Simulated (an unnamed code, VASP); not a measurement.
## Two plane-wave programs on CsI

```
CELL_PARAMETERS angstrom
0.00000 3.91608 3.91608
3.91608 0.00000 3.91608
3.91608 3.91608 0.00000
ATOMIC_POSITIONS crystal
Cs 0.00000 0.00000 0.00000
I 0.50000 0.50000 0.50000
```

Alike in both runs: functional PBE; k mesh 6 × 6 × 6; occupations gaussian, width 0.02 eV; no spin polarisation.

The unnamed code relaxed the structure, and its values are those at the end. VASP's run is a single point on that final structure, the one shown.

```csv
,VASP,unnamed code
version,VASP 6.6.1,unnamed code
potentials or method,"VASP PAW PBE potentials, release 64 (Cs_sv, I), cutoff 500 eV","scalar-relativistic, plane waves, PAW"
valence electrons in the cell,16,26
```

```csv
,VASP,unnamed code,unnamed code less VASP
gap on the k mesh at the Fermi level (eV),3.88,3.89,+0.010
least direct gap on the mesh (eV),3.88,3.89,+0.010
pressure (GPa),0.1,0.1,-0.02
```

VASP's potentials hold 16 valence electrons a cell and the unnamed code's 26, so a difference there can come from the potentials and not from the codes.

Neither program's run includes spin-orbit coupling.
